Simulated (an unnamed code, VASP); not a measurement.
# One calculation of TlBr, two programs

```xyz
2
Lattice="4.0903 0.0000 0.0000 0.0000 4.0903 0.0000 0.0000 0.0000 4.0903" Properties=species:S:1:pos:R:3 pbc="T T T"
Tl    0.0000    0.0000    0.0000
Br    2.0451    2.0451    2.0451
```

Alike in both runs: task single point; functional PBEsol; k mesh 8 × 8 × 8; occupations gaussian, width 0.02 eV; no spin polarisation.

|  | VASP | unnamed code |
| --- | --- | --- |
| version | VASP 6.6.1 | unnamed code |
| potentials or method | VASP PAW PBE potentials, release 64 (Tl_d, Br) | scalar-relativistic, plane waves, PAW |
| plane-wave cutoff (eV) | 500 | 420 |
| valence electrons in the cell | 20 | 20 |

```tsv
	VASP	unnamed code	unnamed code less VASP
gap on the k mesh at the Fermi level (eV)	1.94	1.94	-0.004
least direct gap on the mesh (eV)	1.94	1.94	-0.004
pressure (GPa)	-2.5	-2.5	+0.03
```

VASP's potentials were made for PBE, not for PBEsol. With one functional, cell and mesh, what is left measures potentials, basis and numerics.

Spin-orbit coupling is off throughout.
